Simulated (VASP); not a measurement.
A run of VASP 6.6.1 is set up as follows.

File INCAR:

```
PREC     = Accurate       # precision mode
ENCUT    = 400            # plane-wave cutoff, eV
EDIFF    = 1E-6           # SCF threshold, eV
ISMEAR   = 1              # smearing method
SIGMA    = 0.1            # smearing width, eV
LREAL    = False          # projectors in reciprocal space
LASPH    = True           # aspherical terms in the spheres
NELM     = 120            # most SCF steps
ALGO     = Normal         # electronic algorithm
ISIF     = 2              # what is computed and relaxed
LWAVE    = False          # write WAVECAR
LCHARG   = False          # write CHGCAR
LDIPOL   = True         
IDIPOL   = 3            
DIPOL    = 0.5 0.5 0.661
GGA      = PE             # functional
NBANDS   = 28             # bands
GGA_COMPAT= False        
NELMDL   = -8
```

Contents of KPOINTS:

```
regular mesh
0
Gamma
  10 10 1
```

File POSCAR:

```
Mo
1.0
    3.2165956294      0.0000000000      0.0000000000
    0.0000000000      3.2165956294      0.0000000000
    0.0000000000      0.0000000000     23.3256473995
Mo
3
Direct
    0.0000000000      0.0000000000      0.5970313513
    0.5000000000      0.5000000000      0.6642928370
    0.0000000000      0.0000000000      0.7213969688
```

Potentials or basis: VASP PAW PBE potentials, release 64 (Mo_sv).

Run with:

```bash
$ cat potpaw_PBE.64/Mo_sv/POTCAR > POTCAR
$ mpirun -np 1 vasp_std > vasp.out
```

**Question.** Predict the largest force.

**Answer.** 1.168 eV/Å.

**Question.** Estimate the band gap on the k mesh.

**Answer.** Zero (bands 21 and 22 overlap by 1.26 eV).

Forces in eV/Å, atoms in the order of the input:
```
Mo   0.000  0.000  0.990
Mo   0.000  0.000 -1.168
Mo   0.000  0.000  0.177
```

The PBE single point behind this (3 atoms in its input) took 3.2 min of wall time on one MPI rank of Intel Xeon 8481C. The host was shared, so the time is rough.
